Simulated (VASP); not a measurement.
# Pb: single point with PBE

The system is Pb.

```
Pb
1.0
     0.00000    2.52026    2.52026
     2.52026    0.00000    2.52026
     2.52026    2.52026    0.00000
Pb
1
Cartesian
  0.0000 0.0000 0.0000
```

```yaml
Program: VASP 6.6.1
Task: single point
Functional: PBE
Potentials_or_basis: VASP PAW PBE potentials, release 64 (Pb_d)
Cutoff: 400 eV
k_mesh: 14 × 14 × 14
Occupations: gaussian, width 0.05 eV
Spin: no spin polarisation
Dipole_correction: no
k_mesh_for_the_DOS: 21 × 21 × 21
Occupations_for_the_DOS: tetrahedron
Further_INCAR_settings: ALGO = Normal; EDIFF = 1e-06
```

The valence electrons inside the program's atomic spheres are Pb 11.93.

Levels at points of the mesh, in eV from the Fermi level:
```csv
k point,band 4,band 5,band 6,band 7,band 8,band 9,band 10,band 11
"(0.00, 0.00, 0.00)",-16.95,-16.95,-11.43,6.96,6.96,6.96,9.69,10.62
```

It took 33 s on 1 thread of Intel Xeon 8481C, with other jobs on the host, peak memory 0.19 GiB.

Caveat: spin-orbit coupling is left out, which moves the levels of the heavy elements.
